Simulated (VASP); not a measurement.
# AlGa3N4 (Pm) in VASP: further runs

Runs on AlGa3N4. Level: r2SCAN. Tasks: single point.

Everything below comes from runs of VASP 6.6.1. Logs are shortened: lines on timing, memory, paths and dates and some standing lists are left out, and cuts for length are marked.

### Step 1. The cell of the first run

The structure is monoclinic, space group Pm (No. 6). Conventional cell: a = 5.062 Å, b = 3.116 Å, c = 5.559 Å, α = 90.00°, β = 90.04°, γ = 90.00°. Within 2.5 Å of Al (site symmetry m) lie 4 N at 1.87 to 1.91 Å. Within 2.5 Å of Ga (site symmetry m) lie 4 N at 1.92 to 1.96 Å. Within 2.6 Å of Ga (site symmetry m) lie 4 N at 1.93 to 1.96 Å. Ga (site symmetry m) has 4 N at 1.92 to 1.98 Å within 2.5 Å. N (site symmetry m) has 1 Al at 1.91 Å and 3 Ga at 1.92 to 1.93 Å within 2.5 Å. N (site symmetry m) has 2 Al at 1.89 Å and 2 Ga at 1.93 to 1.98 Å within 2.5 Å. N (site symmetry m) has 4 Ga at 1.92 to 1.96 Å within 2.5 Å. N (site symmetry m) has 1 Al at 1.87 Å and 3 Ga at 1.93 to 1.96 Å within 2.5 Å.

### Step 2. Single point, r2SCAN (strain -0.015 along x and y, +0.015 along z)

The input, POSCAR:

```
AlGa3N4
1.0
    5.0618363989      0.0000000000      0.0000174463
    0.0000000000      3.1159630917      0.0000000000
   -0.0036389629      0.0000000000      5.5591494966
Al Ga N
1 3 4
Direct
    0.0005828853      0.5000000000      0.6672982354
    0.4991712869      0.5000000000      0.3350606988
    0.4992511917      0.0000000000      0.8314570704
    0.9998609984      0.0000000000      0.1661913851
    0.1194130440      0.5000000000      0.3406010344
    0.1173310426      0.0000000000      0.8259310373
    0.6202395499      0.0000000000      0.1661937141
    0.6317500112      0.5000000000      0.6672678245
```

The input, INCAR.step1:

```
SYSTEM = AlGa3N4
PREC = Accurate
ENCUT = 520
ISMEAR = 0
SIGMA = 0.05
LREAL = .False.
LASPH = .True.
NELM = 80
NBANDS = 41
GGA = PE
ALGO = Normal
EDIFF = 1E-4
LWAVE = .True.
LCHARG = .False.
```

The input, INCAR.step2:

```
SYSTEM = AlGa3N4
PREC = Accurate
ENCUT = 520
EDIFF = 1E-6
ISMEAR = 0
SIGMA = 0.05
LREAL = .False.
LASPH = .True.
NELM = 80
ALGO = Normal
ISIF = 2
LWAVE = .False.
LCHARG = .True.
METAGGA = R2SCAN
LMIXTAU = .True.
LELF = .True.
LVHAR = .True.
NBANDS = 41
ISTART = 1
```

The input, KPOINTS:

```
Automatic mesh
0
Gamma
  6 8 4
  0 0 0
```

Potentials or basis: VASP PAW PBE potentials, release 64 (Al, Ga_d, N).

Started as:

```bash
$ cat potpaw_PBE.64/Al/POTCAR potpaw_PBE.64/Ga_d/POTCAR potpaw_PBE.64/N/POTCAR > POTCAR
$ cp INCAR.step1 INCAR
$ mpirun -np 1 vasp_std > vasp.out
$ cp INCAR.step2 INCAR
$ mpirun -np 1 vasp_std > vasp.out
```

OUTCAR:

```text
SYSTEM = AlGa3N4
   PREC = Accurate
   ENCUT = 520
   EDIFF = 1E-6
   ISMEAR = 0
   LREAL = .False.
   LASPH = .True.
   NELM = 80
   ISIF = 2
   METAGGA = R2SCAN
   ISTART = 1

 ion  position               nearest neighbor table
   1  0.001  0.500  0.667-   8 1.87   6 1.89   6 1.89   5 1.91   3 3.10   3 3.10   3 3.11   3 3.11
                             2 3.13   2 3.14
   2  0.499  0.500  0.335-   7 1.92   7 1.92   5 1.92   8 1.96   1 3.13   1 3.14
   3  0.499  0.000  0.831-   8 1.93   8 1.93   6 1.93   7 1.96   1 3.10   1 3.10   1 3.11   1 3.11

   4  1.000  0.000  0.166-   7 1.92   5 1.93   5 1.93   6 1.98
   5  0.119  0.500  0.341-   1 1.91   2 1.92   4 1.93   4 1.93
   6  0.117  0.000  0.826-   1 1.89   1 1.89   3 1.93   4 1.98
   7  0.620  0.000  0.166-   2 1.92   2 1.92   4 1.92   3 1.96
   8  0.632  0.500  0.667-   1 1.87   3 1.93   3 1.93   2 1.96

  LATTYP: Found a simple monoclinic cell.
 ALAT       =     5.0618363989
 B/A-ratio  =     0.6155795735
 C/A-ratio  =     1.0982477997
 COS(beta)  =    -0.0006511431

  Lattice vectors:

 A1 = (   5.0618363989,   0.0000000000,   0.0000174463)
 A2 = (   0.0000000000,   3.1159630917,   0.0000000000)
 A3 = (  -0.0036389629,   0.0000000000,   5.5591494966)

Analysis of symmetry for initial positions (statically):
=====================================================================
 Subroutine PRICEL returns:
 Original cell was already a primitive cell.

 Routine SETGRP: Setting up the symmetry group for a
 simple monoclinic supercell.

 Subroutine GETGRP returns: Found  2 space group operations
 (whereof  2 operations were pure point group operations)
 out of a pool of  4 trial point group operations.

The static configuration has the point symmetry C_1h.

Analysis of symmetry for dynamics (positions and initial velocities):
=====================================================================
 Subroutine PRICEL returns:
 Original cell was already a primitive cell.

 Routine SETGRP: Setting up the symmetry group for a
 simple monoclinic supercell.

 Subroutine GETGRP returns: Found  2 space group operations
 (whereof  2 operations were pure point group operations)
 out of a pool of  4 trial point group operations.

The dynamic configuration has the point symmetry C_1h.

 Subroutine INISYM returns: Found  2 space group operations
 (whereof  2 operations are pure point group operations),
 and found     1 'primitive' translations

----------------------------------------------------------------------------------------

                                     Primitive cell

  volume of cell :      87.6817

  direct lattice vectors                    reciprocal lattice vectors
     5.061836399  0.000000000  0.000017446     0.197556760  0.000000000  0.000129319
     0.000000000  3.115963092  0.000000000     0.000000000  0.320928063  0.000000000
    -0.003638963  0.000000000  5.559149497    -0.000000620  0.000000000  0.179883631

  length of vectors
     5.061836399  3.115963092  5.559150688     0.197556802  0.320928063  0.179883631

  position of ions in fractional coordinates (direct lattice)
     0.000582885  0.500000000  0.667298235
     0.499171287  0.500000000  0.335060699
     0.499251192  0.000000000  0.831457070
     0.999860998  0.000000000  0.166191385
     0.119413044  0.500000000  0.340601034
     0.117331043  0.000000000  0.825931037
     0.620239550  0.000000000  0.166193714
     0.631750011  0.500000000  0.667267825

  ion indices of the primitive-cell ions
   primitive index   ion index
                 1           1
                 2           2
                 3           3
                 4           4
                 5           5
                 6           6
                 7           7
                 8           8

----------------------------------------------------------------------------------------

 KPOINTS: Automatic mesh

Automatic generation of k-mesh.
 Grid dimensions read from file:
 generate k-points for:    6    8    4

 Generating k-lattice:

  Cartesian coordinates                     Fractional coordinates (reciprocal lattice)
     0.032926127  0.000000000  0.000021553     0.166666667  0.000000000  0.000000000
     0.000000000  0.040116008  0.000000000     0.000000000  0.125000000  0.000000000
    -0.000000155  0.000000000  0.044970908    -0.000000000  0.000000000  0.250000000

  Length of vectors
     0.032926134  0.040116008  0.044970908

  Shift w.r.t. Gamma in fractional coordinates (k-lattice)
     0.000000000  0.000000000  0.000000000

 Subroutine IBZKPT returns following result:
 ===========================================

 Found     70 irreducible k-points:

 Following reciprocal coordinates:
            Coordinates               Weight
  0.000000  0.000000  0.000000      1.000000
  0.166667  0.000000  0.000000      2.000000
  0.333333  0.000000 -0.000000      2.000000
  0.500000  0.000000 -0.000000      1.000000
  0.000000  0.125000  0.000000      2.000000
  0.166667  0.125000  0.000000      4.000000
[... 16 lines left out ...]
  0.333333  0.000000  0.250000      2.000000
  0.500000  0.000000  0.250000      2.000000
 [... further k-points ...]
   k-points           NKPTS =     70   k-points in BZ     NKDIM =     70   number of bands    NBANDS=     41
   number of dos      NEDOS =    301   number of ions     NIONS =      8
   total plane-waves  NPLWV =  40320
   dimension x,y,z NGX =    40 NGY =   24 NGZ =   42
   dimension x,y,z NGXF=    80 NGYF=   48 NGZF=   84
   ions per type =               1   3   4
   NGX,Y,Z   is equivalent  to a cutoff of  13.14, 12.80, 12.56 a.u.
   NGXF,Y,Z  is equivalent  to a cutoff of  26.27, 25.61, 25.12 a.u.
 SYSTEM =  AlGa3N4
   PREC   = accura    normal or accurate (medium, high low for compatibility)
   ISTART =      1    job   : 0-new  1-cont  2-samecut
   ICHARG =      0    charge: 1-file 2-atom 10-const
   ISPIN  =      1    spin polarized calculation?
   LNONCOLLINEAR =      F non collinear calculations
   LSORBIT =      F    spin-orbit coupling
   LASPH  =      T    aspherical Exc in radial PAW
   ENCUT  =  520.0 eV  38.22 Ry    6.18 a.u.   9.41  5.79 10.34*2*pi/ulx,y,z
   NELM   =     80;   NELMIN=  2; NELMDL=  0     # of ELM steps
   EDIFF  = 0.1E-05   stopping-criterion for ELM
   LREAL  =      F    real-space projection
   EDIFFG = 0.1E-04   stopping-criterion for IOM
   NSW    =      0    number of steps for IOM
   IBRION =     -1    ionic relax: 0-MD 1-quasi-New 2-CG
   NFREE  =      0    steps in history (QN), initial steepest desc. (CG)
   ISIF   =      2    stress and relaxation
   ISYM   =      2    0-nonsym 1-usesym 2-fastsym
   POTIM  = 0.5000    time-step for ionic-motion
   TEBEG  =    0.0;   TEEND  =   0.0 temperature during run
   PSTRESS=    0.0 pullay stress
   NELECT =      62.0000    total number of electrons
   NUPDOWN=      -1.0000    fix difference up-down
   EMIN   =  10.00;   EMAX   =-10.00  energy-range for DOS
   EFERMI =   0.00;   METHOD = LEGACY
   ISMEAR =     0;   SIGMA  =   0.05  broadening in eV -4-tet -1-fermi 0-gaus
   EFERMI_NEDOS =   21; number of points for ismear=-14 and -15
   IALGO  =     38    algorithm
   IMIX   =      4    mixing-type and parameters
     AMIX     =   0.40;   BMIX     =  1.00
     AMIX_MAG =   1.60;   BMIX_MAG =  1.00
  volume/ion in A,a.u.               =      10.96        73.96
  Fermi-wavevector in a.u.,A,eV,Ry     =   1.458487  2.756140 28.942088  2.127183
  Thomas-Fermi vector in A             =   2.575165
   LORBIT       =      0    0 simple, 1 ext, 2 COOP (PROOUT), +10 PAW based schemes
   METAGGA = R2SCAN    functional components
   LHFCALC =     F    Hartree Fock is set to
   AEXX    =    0.0000 exact exchange contribution
   IVDW    =     0    specifies the selected vdW correction
   LEPSILON=     F    determine dielectric tensor
   LRPA    =     F    only Hartree local field effects (RPA)
 non-spin polarized calculation
 Gauss-broadening in eV      SIGMA  =   0.05
  energy-cutoff  :      520.00
  volume of cell :       87.68
 maximum number of plane-waves:      2384
 NGX is ok and might be reduce to    40

 number of electron      61.9999987 magnetization

 Free energy of the ion-electron system (eV)
  ---------------------------------------------------
  ext. energy  EPLUGINS =         0.00000000
  ---------------------------------------------------
  free energy    TOTEN  =       -84.84952326 eV

  energy without entropy =      -84.84952326  energy(sigma->0) =      -84.84952326

 E-fermi :   5.7899     XC(G=0): -12.4579

 val. band max:        5.5288273189   @ k =   0.0000   0.0000   0.0000
 cond. band min:       8.4748245186   @ k =   0.0000   0.0000   0.0000
 fundamental gap:      2.9459971997
 Fermi energy:         5.7898665626

 k-point     1 :       0.0000    0.0000    0.0000
  band No.  band energies     occupation
      1     -11.2904      2.00000
      2     -10.2370      2.00000
      3     -10.0544      2.00000
      4      -9.7055      2.00000
      5      -8.1937      2.00000
      6      -8.1742      2.00000
[... 33 lines left out ...]
     40      16.5570      0.00000
     41      17.0819      0.00000

 k-point     2 :       0.1667    0.0000    0.0000
  band No.  band energies     occupation
      1     -11.1997      2.00000
      2     -10.2402      2.00000
      3     -10.0636      2.00000
      4      -9.7170      2.00000
      5      -8.1878      2.00000
      6      -8.1709      2.00000
[... 33 lines left out ...]
     40      16.5925      0.00000
     41      16.8711      0.00000

 k-point     3 :       0.3333    0.0000   -0.0000
  band No.  band energies     occupation
      1     -10.9548      2.00000
      2     -10.3374      2.00000
      3     -10.0569      2.00000
      4      -9.7369      2.00000
      5      -8.1768      2.00000
      6      -8.1632      2.00000
[... 875 lines left out ...]
      2     -10.2914      2.00000
      3     -10.1307      2.00000
      4      -9.7885      2.00000
      5      -8.1743      2.00000
      6      -8.1453      2.00000
[... 33 lines left out ...]
     40      16.3841      0.00000
     41      16.7026      0.00000

 k-point    24 :       0.5000    0.0000    0.2500
  band No.  band energies     occupation
      1     -10.6037      2.00000
      2     -10.4319      2.00000
      3     -10.1012      2.00000
      4      -9.8177      2.00000
      5      -8.1616      2.00000
      6      -8.1357      2.00000
[... 33 lines left out ...]
     40      16.3674      0.00000
     41      16.6265      0.00000

 [... further k-points ...]

------------------------ aborting loop because EDIFF is reached ----------------------------------------

  FORCE on cell =-STRESS in cart. coord.  units (eV):
  Direction    XX          YY          ZZ          XY          YZ          ZX
  --------------------------------------------------------------------------------------
  -------------------------------------------------------------------------------------
  Total        4.5324117      3.9024697     -1.6715284      0.0000000      0.0000000     -0.0255332
  in kB       82.8192262     71.3085089    -30.5432727      0.0000000      0.0000000     -0.4665596
  external PRESSURE =      41.1948208 kB  Pullay stress =       0.0000000 kB

 VOLUME and BASIS-vectors are now :
 -----------------------------------------------------------------------------
  energy-cutoff  :      520.00
  volume of cell :       87.68
      direct lattice vectors                 reciprocal lattice vectors
     5.061836399  0.000000000  0.000017446     0.197556760  0.000000000  0.000129319
     0.000000000  3.115963092  0.000000000     0.000000000  0.320928063  0.000000000
    -0.003638963  0.000000000  5.559149497    -0.000000620  0.000000000  0.179883631

 POSITION                                       TOTAL-FORCE (eV/Angst)
 -----------------------------------------------------------------------------------
      0.00052      1.55798      3.70961         0.175101      0.000000     -0.233298
      2.52550      1.55798      1.86266         0.192719      0.000000      0.244774
      2.52410      0.00000      4.62220         0.161680      0.000000      0.272156
      5.06053      0.00000      0.92390         0.182198      0.000000     -0.240641
      0.60321      1.55798      1.89345        -0.222268      0.000000      0.380603
      0.59091      0.00000      4.59148        -0.199886      0.000000      0.197652
      3.13895      0.00000      0.92391        -0.176216      0.000000     -0.326722
      3.19539      1.55798      3.70945        -0.113328      0.000000     -0.294524
 -----------------------------------------------------------------------------------
    total drift:                                0.041211      0.000000      0.005428

  FREE ENERGIE OF THE ION-ELECTRON SYSTEM (eV)
  ---------------------------------------------------
  free  energy   TOTEN  =       -84.8495232619 eV

  energy  without entropy=      -84.8495232619  energy(sigma->0) =      -84.84952326
```

Run time: 7.7 min. Hardware: 1 thread of AMD EPYC 9R45 (Zen 5), shared host; peak memory 0.31 GiB.

Results:

| Item | Value |
| --- | --- |
| Free energy | -84.8495 eV |
| Pressure | 4.1 GPa |
| Largest force | 0.441 eV/Å |
| Band gap on the k mesh | 2.95 eV |

Forces on the atoms (eV/Å):
```
Al   0.175  0.000 -0.233
Ga   0.193  0.000  0.245
Ga   0.162  0.000  0.272
Ga   0.182  0.000 -0.241
N   -0.222  0.000  0.381
N   -0.200  0.000  0.198
N   -0.176  0.000 -0.327
N   -0.113  0.000 -0.295
```

Caveat: the cell differs from its parent crystal (strain -0.015 along x and y, +0.015 along z); the stress differs along the axes, from -3 to 8 GPa; the PAW data sets were made with another functional, which shifts forces and pressure a little.

### Step 3. Single point, r2SCAN (strain -0.015 along x and y, +0.030 along z)

Changes to POSCAR since step 2:

```diff
@@ -2,5 +2,5 @@
 1.0
-    5.0618363989      0.0000000000      0.0000174463
+    5.0618363989      0.0000000000      0.0000177042
     0.0000000000      3.1159630917      0.0000000000
-   -0.0036389629      0.0000000000      5.5591494966
+   -0.0036389629      0.0000000000      5.6413044152
 Al Ga N
```

The input, INCAR.step1:

```
SYSTEM = AlGa3N4
  ALGO = Normal
  EDIFF = 1E-4
  ENCUT = 520
  GGA = PE
  ISMEAR = 0
  LASPH = .True.
  LCHARG = .False.
  LREAL = .False.
  LWAVE = .True.
  NBANDS = 41
  NELM = 100
  PREC = Accurate
  SIGMA = 0.05
```

The input, INCAR.step2:

```
SYSTEM = AlGa3N4
  ALGO = Normal
  EDIFF = 1E-6
  ENCUT = 520
  ISIF = 2
  ISMEAR = 0
  ISTART = 1
  LASPH = .True.
  LCHARG = .False.
  LMIXTAU = .True.
  LREAL = .False.
  LWAVE = .False.
  METAGGA = R2SCAN
  NBANDS = 41
  NELM = 100
  PREC = Accurate
  SIGMA = 0.05
```

The input, KPOINTS:

```
k-points
0
Gamma
  6 8 4
  0 0 0
```

Potentials or basis: VASP PAW PBE potentials, release 64 (Al, Ga_d, N).

Started as:

```bash
$ cat potpaw_PBE.64/Al/POTCAR potpaw_PBE.64/Ga_d/POTCAR potpaw_PBE.64/N/POTCAR > POTCAR
$ cp INCAR.step1 INCAR
$ mpirun -np 1 vasp_std > vasp.out
$ cp INCAR.step2 INCAR
$ mpirun -np 1 vasp_std > vasp.out
```

Wall time 6.4 min (1 thread of AMD EPYC 9R45 (Zen 5), shared host); peak memory 0.31 GiB.

It converged, with:

| Item | Value |
| --- | --- |
| Free energy | -84.8012 eV |
| Pressure | 1.2 GPa |
| Largest force | 0.559 eV/Å |
| Band gap on the k mesh | 2.80 eV |

Forces on the atoms (eV/Å):
```
Al   0.240  0.000 -0.302
Ga   0.269  0.000  0.314
Ga   0.230  0.000  0.356
Ga   0.240  0.000 -0.301
N   -0.293  0.000  0.476
N   -0.249  0.000  0.281
N   -0.241  0.000 -0.430
N   -0.198  0.000 -0.393
```

Stress tensor (GPa, compression positive):
```
 7.15  0.00 -0.05
 0.00  5.48  0.00
-0.05  0.00 -9.06
```

Levels at points of the mesh, in eV from the valence-band top:
```
           k point  band 29  band 30  band 31  band 32  band 33  band 34
(0.00, 0.00, 0.00)    -0.26    -0.12     0.00     2.80     4.96     6.11
(0.50, 0.00, 0.00)    -0.73    -0.62    -0.40     4.90     5.05     5.23
(0.00, 0.50, 0.00)    -2.11    -2.00    -1.94     6.21     6.25     7.43
(0.50, 0.50, 0.00)    -1.46    -1.43    -1.41     6.40     6.46     6.60
(0.00, 0.00, 0.50)    -0.70    -0.56    -0.24     5.15     5.41     6.87
(0.50, 0.00, 0.50)    -1.11    -1.09    -1.05     5.99     6.07     6.19
(0.00, 0.50, 0.50)    -2.24    -1.18    -1.05     5.00     5.44     6.08
(0.50, 0.50, 0.50)    -1.76    -1.68    -1.65     4.80     4.91     4.93
```

Caveat: the cell differs from its parent crystal (strain -0.015 along x and y, +0.030 along z); the stress differs along the axes, from -9 to 7 GPa; the PAW data sets were made with another functional, which shifts forces and pressure a little.
